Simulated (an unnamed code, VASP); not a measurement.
# HfO2: VASP beside the unnamed code

```
Hf O
1.0
     4.83820    0.00000    0.00000
     0.00000    4.83820    0.00000
     0.06441    0.00000    3.22035
Hf O
2 4
Direct
  0.00000 0.00000 0.00000
  0.50000 0.50000 0.50000
  0.19492 0.80508 0.50000
  0.30508 0.30508 0.00000
  0.69492 0.69492 0.00000
  0.80508 0.19492 0.50000
```

Change from the starting cell: shear of c along a, cell held, atoms relaxed: +2.0 %.

Alike in both runs: task relaxation of the atoms; functional r2SCAN; k mesh 6 × 6 × 8; occupations gaussian, width 0.02 eV; no spin polarisation.

```csv
,VASP,unnamed code
version,VASP 6.6.1,unnamed code
potentials or method,"VASP PAW PBE potentials, release 64 (Hf_pv, O)","scalar-relativistic, plane waves, PAW"
plane-wave cutoff (eV),520,500
valence electrons in the cell,44,76
```

|  | VASP | unnamed code | unnamed code less VASP |
| --- | --- | --- | --- |
| gap on the k mesh at the Fermi level, each at its own relaxed structure (eV) | 4.48 | 4.52 | +0.045 |

VASP's potentials were made for PBE, not for r2SCAN. VASP's potentials hold 44 valence electrons a cell and the unnamed code's 76, so a difference there can come from the potentials and not from the codes. The unnamed code's warnings: stress scf threshold loose.

Neither program's run includes spin-orbit coupling.

Cost of the runs:

|  | VASP | unnamed code |
| --- | --- | --- |
| wall time | not given | 80 s |
| run on | 4 cores (one MPI rank each) | 1 thread |
| processor | AMD EPYC 9R45 (Zen 5) | Intel Xeon 6975P-C (Granite Rapids) |
| launch command | `mpirun -np 4 vasp_std > vasp.out` | `dft run input.yaml --threads 1 --pin off --max-ram 2560MiB --backend cpu --events-out ev --progress --plain --runs-dir out` |

Each run was timed once on a host shared with other jobs, which can slow it. The unnamed code's time covers its whole relaxation, of 4 steps. The unnamed code was a development build.
